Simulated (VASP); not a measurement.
# FeSi (P2_13) in VASP: notebook, part 3 of 3

VASP 6.6.1. Earlier steps stand in the parts before.

### Step 6. Relaxation of the atoms, PBEsol (7.69 Å³/atom)

This run uses another cell than the first one, of 7.69 Å³/atom.

File INCAR:

```
SYSTEM = FeSi
PREC = Accurate
ENCUT = 520
EDIFF = 1E-7
ISMEAR = 0
SIGMA = 0.05
LREAL = .FALSE.
LASPH = .TRUE.
NELM = 100
ALGO = Normal
ISIF = 2
LWAVE = .FALSE.
LCHARG = .FALSE.
GGA = PS
IBRION = 2
NSW = 60
EDIFFG = -0.01
```

File KPOINTS:

```
Automatic mesh
0
G
  8 8 8
  0 0 0
```

File POSCAR:

```
FeSi
1.0
    3.9468066214      0.0000000000      0.0000000000
    0.0000000000      3.9468066214      0.0000000000
    0.0000000000      0.0000000000      3.9468066214
Fe Si
4 4
Direct
    0.1440304684      0.1440304684      0.1440304684
    0.3559695316      0.8559695316      0.6440304684
    0.6440304684      0.3559695316      0.8559695316
    0.8559695316      0.6440304684      0.3559695316
    0.8443126428      0.8443126428      0.8443126428
    0.6556873572      0.1556873572      0.3443126428
    0.3443126428      0.6556873572      0.1556873572
    0.1556873572      0.3443126428      0.6556873572
```

Potentials or basis: VASP PAW PBE potentials, release 64 (Fe, Si).

Run with:

```sh
> cat potpaw_PBE.64/Fe/POTCAR potpaw_PBE.64/Si/POTCAR > POTCAR
> mpirun -np 1 vasp_std > vasp.out
```

OUTCAR:

```text
SYSTEM = FeSi
   PREC = Accurate
   ENCUT = 520
   EDIFF = 1E-7
   ISMEAR = 0
   LREAL = .FALSE.
   LASPH = .TRUE.
   NELM = 100
   ISIF = 2
   GGA = PS
   IBRION = 2
   NSW = 60
   EDIFFG = -0.01

 ion  position               nearest neighbor table
   1  0.144  0.144  0.144-   5 2.05   6 2.08   7 2.08   8 2.08   7 2.17   8 2.17   6 2.17   3 2.43
                             4 2.43   2 2.43   2 2.43   4 2.43   3 2.43
   2  0.356  0.856  0.644-   6 2.05   5 2.08   7 2.08   8 2.08   7 2.17   8 2.17   5 2.17   1 2.43
                             1 2.43   3 2.43   3 2.43   4 2.43   4 2.43
   3  0.644  0.356  0.856-   7 2.05   6 2.08   5 2.08   8 2.08   8 2.17   6 2.17   5 2.17   1 2.43
                             4 2.43   2 2.43   2 2.43   4 2.43   1 2.43
   4  0.856  0.644  0.356-   8 2.05   6 2.08   7 2.08   5 2.08   6 2.17   5 2.17   7 2.17   1 2.43
                             3 2.43   2 2.43   1 2.43   2 2.43   3 2.43
   5  0.844  0.844  0.844-   1 2.05   2 2.08   3 2.08   4 2.08   3 2.17   4 2.17   2 2.17   6 2.44
                             7 2.44   8 2.44   6 2.44   8 2.44   7 2.44
   6  0.656  0.156  0.344-   2 2.05   1 2.08   3 2.08   4 2.08   3 2.17   4 2.17   1 2.17   8 2.44
                             5 2.44   5 2.44   7 2.44   7 2.44   8 2.44
   7  0.344  0.656  0.156-   3 2.05   2 2.08   1 2.08   4 2.08   4 2.17   2 2.17   1 2.17   8 2.44
                             5 2.44   8 2.44   6 2.44   6 2.44   5 2.44
   8  0.156  0.344  0.656-   4 2.05   2 2.08   3 2.08   1 2.08   2 2.17   1 2.17   3 2.17   7 2.44
                             5 2.44   7 2.44   5 2.44   6 2.44   6 2.44

  LATTYP: Found a simple cubic cell.
 ALAT       =     3.9468066214

[... 205 lines left out ...]
  in kB     1681.1352364   1681.1352364   1681.1352364      0.0000000     -0.0000000     -0.0000000
  external PRESSURE =    1681.1352364 kB  Pullay stress =       0.0000000 kB
[... 71 lines left out ...]
--------------------------------------- Ionic step        3  -------------------------------------------

 number of electron      47.9999988 magnetization

 Free energy of the ion-electron system (eV)
  ---------------------------------------------------
  ext. energy  EPLUGINS =         0.00000000
  ---------------------------------------------------
  free energy    TOTEN  =       -54.47386325 eV

  energy without entropy =      -54.47330172  energy(sigma->0) =      -54.47358249

 E-fermi :  15.0777     XC(G=0): -14.7848

 val. band max:       15.0220512447   @ k =   0.5000   0.0000   0.0000
 cond. band min:      15.1493501997   @ k =   0.3750   0.1250   0.1250
 fundamental gap:      0.1272989550
 Fermi energy:        15.0776693499

 k-point     1 :       0.0000    0.0000    0.0000
  band No.  band energies     occupation
      1      -1.2918      2.00000
      2       5.1766      2.00000
      3       5.1766      2.00000
      4       5.1766      2.00000
      5       8.2487      2.00000
      6       8.2487      2.00000
[... 757 lines left out ...]
     28      18.5405      0.00000
     29      19.1558      0.00000

 [... further k-points ...]

------------------------ aborting loop because EDIFF is reached ----------------------------------------

  FORCE on cell =-STRESS in cart. coord.  units (eV):
  Direction    XX          YY          ZZ          XY          YZ          ZX
  --------------------------------------------------------------------------------------
  -------------------------------------------------------------------------------------
  Total       64.3845071     64.3845071     64.3845071      0.0000000      0.0000000      0.0000000
  in kB     1677.8549498   1677.8549498   1677.8549498      0.0000000      0.0000000      0.0000000
  external PRESSURE =    1677.8549498 kB  Pullay stress =       0.0000000 kB
[... 23 lines left out ...]
  FREE ENERGIE OF THE ION-ELECTRON SYSTEM (eV)
  ---------------------------------------------------
  free  energy   TOTEN  =       -54.4738632544 eV

  energy  without entropy=      -54.4733017232  energy(sigma->0) =      -54.47358249

 reached required accuracy - stopping structural energy minimisation
```

CONTCAR:

```text
FeSi
   1.00000000000000
     3.9468066213999999    0.0000000000000000    0.0000000000000000
     0.0000000000000000    3.9468066213999999    0.0000000000000000
     0.0000000000000000    0.0000000000000000    3.9468066213999999
  Fe              Si
     4     4
Direct
     0.1450732418544798    0.1450732418544798    0.1450732418544798
     0.3549267581455202    0.8549267581455202    0.6450732418544798
     0.6450732418544798    0.3549267581455202    0.8549267581455202
     0.8549267581455202    0.6450732418544798    0.3549267581455202
     0.8446666276447328    0.8446666276447328    0.8446666276447328
     0.6553333723552672    0.1553333723552672    0.3446666276447328
     0.3446666276447328    0.6553333723552672    0.1553333723552672
     0.1553333723552672    0.3446666276447328    0.6553333723552672

  0.00000000E+00  0.00000000E+00  0.00000000E+00
  0.00000000E+00  0.00000000E+00  0.00000000E+00
  0.00000000E+00  0.00000000E+00  0.00000000E+00
  0.00000000E+00  0.00000000E+00  0.00000000E+00
  0.00000000E+00  0.00000000E+00  0.00000000E+00
  0.00000000E+00  0.00000000E+00  0.00000000E+00
  0.00000000E+00  0.00000000E+00  0.00000000E+00
  0.00000000E+00  0.00000000E+00  0.00000000E+00
```

Wall time 3.3 min (1 thread of Intel Xeon 8481C, shared host); peak memory 0.21 GiB.

What came out:

```yaml
Free_energy: -54.4739 eV
Energy_gained_by_relaxing: 0.6 meV/atom
Ionic_steps: 3
Pressure_after_relaxing: 167.8 GPa
Band_gap_on_the_k_mesh: 0.13 eV (least direct gap 0.18 eV)
```

Forces in eV/Å, atoms in the order of the input:
```
Fe   0.000  0.000  0.000
Fe   0.000  0.000  0.000
Fe   0.000  0.000  0.000
Fe   0.000  0.000  0.000
Si   0.001  0.001  0.001
Si  -0.001 -0.001  0.001
Si   0.001 -0.001 -0.001
Si  -0.001  0.001 -0.001
```

Step by step:
| step | energy change (eV) | largest force (eV/Å) | pressure (GPa) |
| --- | --- | --- | --- |
| 1 | 0.0000 | 0.2780 | 168.11 |
| 2 | -0.0010 | 0.2481 | 167.53 |
| 3 | -0.0044 | 0.0026 | 167.79 |

Final structure:
```cif
data_structure
_symmetry_space_group_name_H-M 'P 1'
_symmetry_Int_Tables_number 1
_cell_length_a 3.9468
_cell_length_b 3.9468
_cell_length_c 3.9468
_cell_angle_alpha 90.000
_cell_angle_beta 90.000
_cell_angle_gamma 90.000
_cell_volume 61.48
loop_
_atom_site_label
_atom_site_type_symbol
_atom_site_fract_x
_atom_site_fract_y
_atom_site_fract_z
_atom_site_occupancy
Fe1 Fe 0.14507 0.14507 0.14507 1
Fe2 Fe 0.35493 0.85493 0.64507 1
Fe3 Fe 0.64507 0.35493 0.85493 1
Fe4 Fe 0.85493 0.64507 0.35493 1
Si1 Si 0.84467 0.84467 0.84467 1
Si2 Si 0.65533 0.15533 0.34467 1
Si3 Si 0.34467 0.65533 0.15533 1
Si4 Si 0.15533 0.34467 0.65533 1
```

Levels at points of the mesh, in eV from the valence-band top:
```tsv
k point	band 20	band 21	band 22	band 23	band 24	band 25	band 26	band 27	band 28	band 29
(0.00, 0.00, 0.00)	-0.53	-0.53	-0.53	-0.19	-0.19	1.07	1.07	1.07	5.02	5.02
(0.50, 0.00, 0.00)	-2.17	-0.75	-0.75	0.00	0.00	0.21	0.21	2.60	2.60	4.07
(0.50, 0.50, 0.00)	-2.11	-1.61	-1.61	-0.67	-0.67	0.98	0.98	2.11	2.11	4.61
(0.50, 0.50, 0.50)	-1.30	-1.23	-1.23	-1.23	-1.23	0.75	0.75	0.75	0.75	8.03
```

Caveat: the PAW data sets were made with another functional, which shifts forces and pressure a little. A k mesh can miss the band edges.

### Step 7. Overview

| task | cell | cutoff (eV) | gap on the mesh (eV) | pressure (GPa) | relaxed volume (Å³/atom) | largest force (eV/Å) |
| --- | --- | --- | --- | --- | --- | --- |
| single point | a = 4.404 Å, 8 atoms, atomic positions A | 520 | 0.14 | 0.6 | - | 0.05 |
| single point | a = 4.461 Å, 8 atoms, atomic positions B | 520 | 0.15 | -8.0 | - | 0.04 |
| relaxation of cell and atoms | relaxed from a = 4.404 Å, 8 atoms, atomic positions A | 600 | 0.14 | 0.0 | 10.70 | 0.01 |
| relaxation of cell and atoms | relaxed from a = 4.551 Å, 8 atoms, atomic positions C | 600 | 0.14 | 0.0 | 10.70 | 0.01 |
| relaxation of the atoms | atoms relaxed from a = 3.947 Å, 8 atoms, atomic positions D | 520 | 0.13 | 167.8 | - | - |

Alike in all rows: level PBEsol; potentials or basis VASP PAW PBE potentials, release 64 (Fe, Si); no spin polarisation; k mesh 8 × 8 × 8; smearing gaussian 0.05 eV.

Caveats: the PAW data sets were made with another functional, which shifts forces and pressure a little; the cell stands under tension (at least some runs).

Absolute energies hang on the potentials; compare differences alone.
